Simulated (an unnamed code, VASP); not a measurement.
**Sn3TeO2 in VASP and in the unnamed code**

```
Sn Te O
1.0
     5.20883    0.00000    0.00000
    -2.60442    4.51098    0.00000
     0.00000    0.00000    6.33196
Sn Te O
3 1 2
Direct
  0.00000 0.00000 0.50000
  0.33333 0.66667 0.00000
  0.33333 0.66667 0.50000
  0.00000 0.00000 0.00000
  0.66667 0.33333 0.39347
  0.66667 0.33333 0.60653
```

Change from the starting cell: species swapped into the Ce2CoSi3 type (P-6m2, No. 187).

Alike in both runs: functional PBE; k mesh 12 × 12 × 6; occupations gaussian, width 0.1 eV; no spin polarisation.

The unnamed code relaxed the structure, and its values are those at the end. VASP's run is a single point on that final structure, the one shown.

|  | VASP | unnamed code |
| --- | --- | --- |
| version | VASP 6.6.1 | unnamed code |
| potentials or method | VASP PAW PBE potentials, release 64 (Sn_d, Te, O) | scalar-relativistic, plane waves, PAW |
| plane-wave cutoff (eV) | 520 | 420 |
| valence electrons in the cell | 60 | 70 |

```tsv
	VASP	unnamed code	unnamed code less VASP
gap on the k mesh at the Fermi level (eV)	none	none	-
pressure (GPa)	0.1	0.0	-0.12
rms of the force components (eV/Å)	0.140	0.000	-0.1400
```

A gap of «none» marks a metal or a gap that the smearing closes. One of these differences is far larger than is usual between the two programs; its cause wasn't traced. VASP's potentials hold 60 valence electrons a cell and the unnamed code's 70, so a difference there can come from the potentials and not from the codes.

Neither program's run includes spin-orbit coupling.

Time and hardware:

- unnamed code: 5.4 min of wall time on 1 thread of an Arm Neoverse V2, started by `dft run input.yaml --threads 1 --pin off --max-ram 2560MiB --backend cpu --events-out ev --progress --plain --runs-dir out`.

Each run was timed once on a shared host, so it is rough. The unnamed code's time covers its whole relaxation, of 8 steps. The unnamed code was a development build. These times show the scale of the cost.
